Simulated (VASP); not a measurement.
**Pd: single point with PBE**

Pd:

```
CELL_PARAMETERS angstrom
0.00000 1.97107 1.97107
1.97107 0.00000 1.97107
1.97107 1.97107 0.00000
ATOMIC_POSITIONS crystal
Pd 0.00000 0.00000 0.00000
```

- Program: VASP 6.6.1
- Task: single point
- Functional: PBE
- Potentials or basis: VASP PAW PBE potentials, release 64 (Pd)
- Cutoff: 500 eV
- k mesh: 18 × 18 × 18
- Occupations: gaussian, width 0.1 eV
- Spin: no spin polarisation

The pressure is -0.2 GPa. The band gap on the k mesh is zero (bands 5 and 6 overlap by 1.48 eV).

Levels at points of the mesh, in eV from the Fermi level:
```
           k point  band 2  band 3  band 4  band 5  band 6  band 7  band 8  band 9
(0.00, 0.00, 0.00)   -2.67   -2.67   -2.67   -1.15   -1.15   17.17   21.74   21.74
(0.50, 0.00, 0.00)   -2.71   -2.71   -0.02   -0.02    1.10    7.03   16.52   20.74
(0.50, 0.50, 0.00)   -4.80   -0.05    0.27    0.27    3.36   10.39   13.01   13.01
```

Run time: 12 s on 1 thread of Intel Xeon 8481C, on a shared host, peak memory 0.15 GiB.
